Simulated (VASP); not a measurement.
# KZr4S8 in VASP: single point with PBEsol

Aim: the single point of KZr4S8 with PBEsol.

Everything below comes from runs of VASP 6.6.1. Logs are shortened: lines on timing, memory, paths and dates and some standing lists are left out, and cuts for length are marked.

## (1) The cell of the first run

The cell holds a slab with vacuum, 13 atoms: a = 7.360 Å, b = 7.360 Å, c = 13.900 Å, α = 90.00°, β = 90.00°, γ = 120.00°.

## (2) Single point, PBEsol, collinear spin, zero start

Input file INCAR:

```
SYSTEM = KZr4S8
PREC = Accurate
ENCUT = 520
EDIFF = 1E-6
ISMEAR = -1
SIGMA = 0.05
LREAL = .False.
LASPH = .True.
NELM = 150
ALGO = Normal
ISIF = 2
LWAVE = .False.
LCHARG = .False.
ISPIN = 2
MAGMOM = 0 0 0 0 0 0 0 0 0 0 0 0 0
LORBIT = 11
LMAXMIX = 4
GGA = PS
NBANDS = 68
```

Input file KPOINTS:

```
regular mesh
0
Gamma
  2 2 1
  0 0 0
```

Input file POSCAR:

```
KZr4S8
1.0
    7.3600000000      0.0000000000      0.0000000000
   -3.6800000000      6.3739470000      0.0000000000
    0.0000000000      0.0000000000     13.9000000000
Zr S K
4 8 1
Direct
   -0.0089814093     -0.0054168947      0.1774217986
   -0.0091212334      0.4972069896      0.1769797122
    0.4926061128     -0.0034785354      0.1774880576
    0.4940930971      0.4972535856      0.1786790647
    0.3255587980      0.1618559113      0.2849041727
    0.1593481199      0.3298568375      0.0763491367
    0.3257427624      0.6652730247      0.2846092806
    0.1596794487      0.8303453104      0.0748302158
    0.8232831114      0.1621610597      0.2844833094
    0.6577448686      0.3293742480      0.0749528777
    0.8261409339      0.6631981722      0.2837889928
    0.6578770535      0.8294505743      0.0751071942
    0.1591893502      1.3323971787      0.4352979137
```

Potentials or basis: VASP PAW PBE potentials, release 64 (Zr_sv, S, K_sv).

The run is started by

```
$ cat potpaw_PBE.64/Zr_sv/POTCAR potpaw_PBE.64/S/POTCAR potpaw_PBE.64/K_sv/POTCAR > POTCAR
$ mpirun -np 1 vasp_std > vasp.out
```

OUTCAR:

```text
SYSTEM = KZr4S8
   PREC = Accurate
   ENCUT = 520
   EDIFF = 1E-6
   ISMEAR = -1
   LREAL = .False.
   LASPH = .True.
   NELM = 150
   ISIF = 2
   ISPIN = 2
   LORBIT = 11
   GGA = PS

 ion  position               nearest neighbor table
   1  0.991  0.995  0.177-  12 2.56   8 2.56   6 2.56  11 2.58   5 2.60   9 2.60   4 3.66   2 3.66
                             3 3.68   3 3.68   2 3.70   4 3.70
   2  0.991  0.497  0.177-  10 2.55   8 2.55   6 2.56  11 2.58   9 2.61   7 2.61   4 3.66   1 3.66
                             3 3.68   3 3.68   1 3.70   4 3.70
   3  0.493  0.997  0.177-  12 2.55  10 2.56   8 2.56   9 2.58   7 2.58   5 2.59   1 3.68   2 3.68
                             4 3.68   4 3.68   2 3.68   1 3.68
   4  0.494  0.497  0.179-  10 2.56  12 2.56   6 2.56  11 2.57   5 2.60   7 2.60   2 3.66   1 3.66
                             3 3.68   3 3.68   1 3.70   2 3.70
   5  0.326  0.162  0.285-   3 2.59   4 2.60   1 2.60  13 3.00
   6  0.159  0.330  0.076-   2 2.56   1 2.56   4 2.56
   7  0.326  0.665  0.285-   3 2.58   4 2.60   2 2.61  13 2.98
   8  0.160  0.830  0.075-   2 2.55   1 2.56   3 2.56
   9  0.823  0.162  0.284-   3 2.58   1 2.60   2 2.61  13 3.00
  10  0.658  0.329  0.075-   2 2.55   3 2.56   4 2.56
  11  0.826  0.663  0.284-   4 2.57   1 2.58   2 2.58
  12  0.658  0.829  0.075-   3 2.55   1 2.56   4 2.56
  13  0.159  0.332  0.435-   7 2.98   9 3.00   5 3.00

  LATTYP: Found a hexagonal cell.
 ALAT       =     7.3600000000
 C/A-ratio  =     1.8885869565

  Lattice vectors:

 A1 = (   7.3600000000,   0.0000000000,   0.0000000000)
 A2 = (  -3.6800000000,   6.3739470000,   0.0000000000)
 A3 = (   0.0000000000,   0.0000000000,  13.9000000000)

Analysis of symmetry for initial positions (statically):
=====================================================================
 Subroutine PRICEL returns:
 Original cell was already a primitive cell.

 Routine SETGRP: Setting up the symmetry group for a
 hexagonal supercell.

 Subroutine GETGRP returns: Found  1 space group operations
 (whereof  1 operations were pure point group operations)
 out of a pool of 24 trial point group operations.

The static configuration has the point symmetry C_1 .

Analysis of symmetry for dynamics (positions and initial velocities):
=====================================================================
 Subroutine PRICEL returns:
 Original cell was already a primitive cell.

 Routine SETGRP: Setting up the symmetry group for a
 hexagonal supercell.

 Subroutine GETGRP returns: Found  1 space group operations
 (whereof  1 operations were pure point group operations)
 out of a pool of 24 trial point group operations.

The dynamic configuration has the point symmetry C_1 .

Analysis of structural, dynamic, and magnetic symmetry:
=====================================================================
 Subroutine PRICEL returns:
 Original cell was already a primitive cell.

 Routine SETGRP: Setting up the symmetry group for a
 hexagonal supercell.

 Subroutine GETGRP returns: Found  1 space group operations
 (whereof  1 operations were pure point group operations)
 out of a pool of 24 trial point group operations.

The overall configuration has the point symmetry C_1 .

 Subroutine INISYM returns: Found  1 space group operations
 (whereof  1 operations are pure point group operations),
 and found     1 'primitive' translations

----------------------------------------------------------------------------------------

                                     Primitive cell

  volume of cell :     652.0803

  direct lattice vectors                    reciprocal lattice vectors
     7.360000000  0.000000000  0.000000000     0.135869565  0.078444330  0.000000000
    -3.680000000  6.373947000  0.000000000     0.000000000  0.156888659  0.000000000
     0.000000000  0.000000000 13.900000000     0.000000000  0.000000000  0.071942446

  length of vectors
[... 80 lines left out ...]
   LASPH  =      T    aspherical Exc in radial PAW
   ENCUT  =  520.0 eV  38.22 Ry    6.18 a.u.  13.68 13.68 25.84*2*pi/ulx,y,z
   NELM   =    150;   NELMIN=  2; NELMDL= -5     # of ELM steps
   EDIFF  = 0.1E-05   stopping-criterion for ELM
   LREAL  =      F    real-space projection
   EDIFFG = 0.1E-04   stopping-criterion for IOM
   NSW    =      0    number of steps for IOM
   IBRION =     -1    ionic relax: 0-MD 1-quasi-New 2-CG
   NFREE  =      0    steps in history (QN), initial steepest desc. (CG)
   ISIF   =      2    stress and relaxation
   ISYM   =      2    0-nonsym 1-usesym 2-fastsym
   POTIM  = 0.5000    time-step for ionic-motion
   TEBEG  =    0.0;   TEEND  =   0.0 temperature during run
   PSTRESS=    0.0 pullay stress
   NELECT =     105.0000    total number of electrons
   NUPDOWN=      -1.0000    fix difference up-down
   EMIN   =  10.00;   EMAX   =-10.00  energy-range for DOS
   EFERMI =   0.00;   METHOD = LEGACY
   ISMEAR =    -1;   SIGMA  =   0.05  broadening in eV -4-tet -1-fermi 0-gaus
   EFERMI_NEDOS =   21; number of points for ismear=-14 and -15
   IALGO  =     38    algorithm
   IMIX   =      4    mixing-type and parameters
     AMIX     =   0.40;   BMIX     =  1.00
     AMIX_MAG =   1.60;   BMIX_MAG =  1.00
  volume/ion in A,a.u.               =      50.16       338.50
  Fermi-wavevector in a.u.,A,eV,Ry     =   0.890644  1.683073 10.792782  0.793247
  Thomas-Fermi vector in A             =   2.012362
   LORBIT       =     11    0 simple, 1 ext, 2 COOP (PROOUT), +10 PAW based schemes
   GGA     = PS    functional components
   LHFCALC =     F    Hartree Fock is set to
   AEXX    =    0.0000 exact exchange contribution
   IVDW    =     0    specifies the selected vdW correction
   LEPSILON=     F    determine dielectric tensor
   LRPA    =     F    only Hartree local field effects (RPA)
 spin polarized calculation
  energy-cutoff  :      520.00
  volume of cell :      652.08
 maximum number of plane-waves:     17553
 NGX is ok and might be reduce to    56
   NGX = 27   NGY = 27   NGZ = 51

 number of electron     105.0000001 magnetization      -0.0000018

 number of electron     105.0000001 magnetization       0.0000001

 Free energy of the ion-electron system (eV)
  ---------------------------------------------------
  ext. energy  EPLUGINS =         0.00000000
  ---------------------------------------------------
  free energy    TOTEN  =       -92.80061798 eV

  energy without entropy =      -92.75311290  energy(sigma->0) =      -92.77686544

 E-fermi :   0.5026     XC(G=0):  -5.0562

 val. band max:        0.5013399688   @ k =   0.0000   0.0000   0.0000
 cond. band min:       0.8003363813   @ k =   0.5000   0.0000   0.0000
 fundamental gap:      0.2989964126
 Fermi energy:         0.5026289022

 spin component 1

 k-point     1 :       0.0000    0.0000    0.0000
  band No.  band energies     occupation
      1     -49.2527      1.00000
      2     -49.2268      1.00000
      3     -49.2159      1.00000
      4     -49.2153      1.00000
      5     -30.7599      1.00000
      6     -27.4686      1.00000
[... 257 lines left out ...]
     63       2.9078      0.00000
     64       2.9288      0.00000
 Fermi energy:         0.5026289022

 spin component 2

 k-point     1 :       0.0000    0.0000    0.0000
  band No.  band energies     occupation
      1     -49.2527      1.00000
      2     -49.2268      1.00000
      3     -49.2159      1.00000
      4     -49.2153      1.00000
      5     -30.7599      1.00000
      6     -27.4686      1.00000
[... 257 lines left out ...]
     63       2.9078      0.00000
     64       2.9288      0.00000
 [bands above 64 left out]

------------------------ aborting loop because EDIFF is reached ----------------------------------------

  FORCE on cell =-STRESS in cart. coord.  units (eV):
  Direction    XX          YY          ZZ          XY          YZ          ZX
  --------------------------------------------------------------------------------------
  -------------------------------------------------------------------------------------
  Total       -4.0369797     -4.0115281     -0.2500073      0.0251969     -0.0457997      0.0371589
  in kB       -9.9189589     -9.8564237     -0.6142740      0.0619095     -0.1125311      0.0913002
  external PRESSURE =      -6.7965522 kB  Pullay stress =       0.0000000 kB

 VOLUME and BASIS-vectors are now :
 -----------------------------------------------------------------------------
  energy-cutoff  :      520.00
  volume of cell :      652.08
      direct lattice vectors                 reciprocal lattice vectors
     7.360000000  0.000000000  0.000000000     0.135869565  0.078444330  0.000000000
    -3.680000000  6.373947000  0.000000000     0.000000000  0.156888659  0.000000000
     0.000000000  0.000000000 13.900000000     0.000000000  0.000000000  0.071942446

 POSITION                                       TOTAL-FORCE (eV/Angst)
 -----------------------------------------------------------------------------------
      3.63383      6.33942      2.46616         0.001645     -0.002712      0.012967
      5.46315      3.16917      2.46002         0.003397      0.002848      0.022521
     -0.04162      6.35177      2.46708        -0.022706      0.000239      0.001145
      1.80663      3.16947      2.48364        -0.006157      0.005575     -0.029102
      1.80048      1.03166      3.96017         0.022196     -0.009133      0.006050
     -0.04107      2.10249      1.06125        -0.002779      0.002287     -0.017864
     -0.05074      4.24041      3.95607         0.004120      0.011256      0.009633
     -1.88043      5.29258      1.04014        -0.009615     -0.000801     -0.025204
      5.46261      1.03361      3.95432         0.006835      0.006936      0.012361
      3.62891      2.09941      1.04185         0.004829     -0.002238     -0.015299
      3.63983      4.22719      3.94467        -0.005766      0.000855      0.020047
      1.78960      5.28687      1.04399         0.005634      0.001489     -0.017350
     -0.05159      2.11868      6.05064        -0.001634     -0.016600      0.020095
 -----------------------------------------------------------------------------------
    total drift:                                0.000090      0.000034      0.000414

  FREE ENERGIE OF THE ION-ELECTRON SYSTEM (eV)
  ---------------------------------------------------
  free  energy   TOTEN  =       -92.8006179822 eV

  energy  without entropy=      -92.7531129045  energy(sigma->0) =      -92.77686544

 total charge

# of ion       s       p       d       tot
------------------------------------------
    1        2.171   6.016   1.463   9.650
    2        2.171   6.016   1.463   9.650
    3        2.169   6.015   1.470   9.654
    4        2.171   6.016   1.463   9.650
    5        1.325   2.424   0.000   3.749
    6        1.334   2.404   0.000   3.738
    7        1.325   2.425   0.000   3.750
    8        1.335   2.403   0.000   3.738
    9        1.325   2.424   0.000   3.749
   10        1.335   2.403   0.000   3.738
   11        1.331   2.407   0.000   3.737
   12        1.335   2.402   0.000   3.738
   13        1.956   5.565   0.035   7.555
--------------------------------------------------
tot         21.283  48.919   5.894  76.096

 magnetization (x)

# of ion       s       p       d       tot
------------------------------------------
    1       -0.000   0.000  -0.000  -0.000
    2       -0.000   0.000  -0.000  -0.000
    3       -0.000   0.000  -0.000  -0.000
    4       -0.000   0.000   0.000   0.000
    5        0.000   0.000   0.000   0.000
    6        0.000   0.000   0.000   0.000
    7        0.000  -0.000   0.000  -0.000
    8       -0.000  -0.000   0.000  -0.000
    9       -0.000   0.000   0.000   0.000
   10        0.000   0.000   0.000   0.000
   11       -0.000   0.000   0.000   0.000
   12        0.000   0.000   0.000   0.000
   13       -0.000  -0.000  -0.000  -0.000
--------------------------------------------------
tot         -0.000   0.000  -0.000  -0.000
```

Run time: 11 min. Hardware: 1 thread of AMD EPYC 9R45 (Zen 5), shared host; peak memory 1 GiB.

What came out:

| Quantity | Value |
| --- | --- |
| Free energy | -92.8006 eV |
| Largest force | 0.030 eV/Å |
| Net moment | 0.00 μB per cell |
| Valence electrons inside the program's atomic spheres | Zr 9.65; S 3.75, 3.74 (each value once); K 7.55 |

Forces on the atoms (eV/Å):
```
Zr   0.002 -0.003  0.013
Zr   0.003  0.003  0.023
Zr  -0.023  0.000  0.001
Zr  -0.006  0.006 -0.029
S    0.022 -0.009  0.006
S   -0.003  0.002 -0.018
S    0.004  0.011  0.010
S   -0.010 -0.001 -0.025
S    0.007  0.007  0.012
S    0.005 -0.002 -0.015
S   -0.006  0.001  0.020
S    0.006  0.001 -0.017
K   -0.002 -0.017  0.020
```

Caveat: the k points lie up to 0.49 Å⁻¹ apart; there is no dipole correction, which matters where the two faces differ; no moment was typed at the start, so none could form; the PAW data sets were made with another functional, which shifts forces and pressure a little.
